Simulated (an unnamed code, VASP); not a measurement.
**One calculation of Ge2Mo3, two programs**

File INCAR:

```
SYSTEM = Ge2Mo3
PREC     = Accurate       ! precision mode
ENCUT    = 520            ! plane-wave cutoff, eV
EDIFF    = 1E-6           ! SCF threshold, eV
ISMEAR   = 0              ! smearing method
SIGMA    = 0.1            ! smearing width, eV
LREAL    = .False.        ! projectors in reciprocal space
LASPH    = .True.         ! aspherical terms in the spheres
NELM     = 80             ! most SCF steps
ALGO     = Fast           ! electronic algorithm
ISIF     = 2              ! what is computed and relaxed
LWAVE    = .False.        ! write WAVECAR
LCHARG   = .True.         ! write CHGCAR
GGA      = PE             ! functional
LELF     = .True.         ! ELF
LVHAR    = .True.       
NBANDS   = 81             ! bands
```

Contents of KPOINTS:

```
regular mesh
0
Gamma
  4 4 2
  0 0 0
```

File POSCAR:

```
Ge2Mo3
1.0
    4.8333283600      0.0000000000      0.0000000000
    0.0000000000      4.8333283600      0.0000000000
    0.0000000000      0.0000000000      7.9483756000
Ge Mo
4 6
Direct
    0.0000000000      0.0000000000      0.7011665700
    0.5000000000      0.5000000000      0.7011665700
    0.5000000000      0.5000000000      0.2988334300
    0.0000000000      0.0000000000      0.2988334300
    0.0000000000      0.0000000000      0.0000000000
    0.5000000000      0.5000000000      0.0000000000
    0.0000000000      0.0000000000      0.5000000000
    0.5000000000      0.5000000000      0.5000000000
    0.5000000000      0.0000000000      0.6655488400
    0.0000000000      0.5000000000      0.3344511600
```

Input for the unnamed code:

```yaml
crystal:
  lattice:
    - [4.83332836, 0.0, 0.0]
    - [0.0, 4.83332836, 0.0]
    - [0.0, 0.0, 7.9483756]
  atoms:
    - { symbol: Ge, position: [0.0, 0.0, 0.70116657] }
    - { symbol: Ge, position: [0.5, 0.5, 0.70116657] }
    - { symbol: Ge, position: [0.5, 0.5, 0.29883343] }
    - { symbol: Ge, position: [0.0, 0.0, 0.29883343] }
    - { symbol: Mo, position: [0.0, 0.0, 0.0] }
    - { symbol: Mo, position: [0.5, 0.5, 0.0] }
    - { symbol: Mo, position: [0.0, 0.0, 0.5] }
    - { symbol: Mo, position: [0.5, 0.5, 0.5] }
    - { symbol: Mo, position: [0.5, 0.0, 0.66554884] }
    - { symbol: Mo, position: [0.0, 0.5, 0.33445116] }
basis:
  ecutwfc: 420
kpoints:
  mp_grid: { grid: [4, 4, 2] }
hamiltonian:
  xc: pbe
scf:
  occupations: { method: gaussian, width: 0.1 }
  lower_state_search: "off"
output:
  forces: true
  stress: true
  eigenvalues: true
```

Alike in both runs: task single point; functional PBE; k mesh 4 × 4 × 2; occupations gaussian, width 0.1 eV; no spin polarisation.

|  | VASP | unnamed code |
| --- | --- | --- |
| version | VASP 6.6.1 | unnamed code |
| potentials or method | VASP PAW PBE potentials, release 64 (Ge_d, Mo_sv) | scalar-relativistic, plane waves, PAW |
| plane-wave cutoff (eV) | 520 | 420 |
| valence electrons in the cell | 140 | 140 |

|  | VASP | unnamed code | unnamed code less VASP |
| --- | --- | --- | --- |
| gap on the k mesh at the Fermi level (eV) | none | none | - |
| rms of the force components (eV/Å) | 16.713 | 19.907 | +3.1939 |

Atom by atom the forces differ by 3.196 eV/Å (rms over components). A gap of «none» marks a metal or a gap that the smearing closes. With one functional, cell and mesh, what is left measures potentials, basis and numerics.

The k mesh is coarse, so the values compare programs but aren't converged.

How long it took:

- unnamed code: 5.5 s of wall time on 1 thread of an Intel Xeon Platinum 8488C (Sapphire Rapids), started by `dft run input.yaml --threads 1 --pin off --max-ram 2560MiB --backend cpu --events-out ev --progress --plain --runs-dir out`.

Each run was timed once on a host shared with other jobs, which can slow it. A time includes anything else that the run computed. The unnamed code was a development build. These times show the scale of the cost.
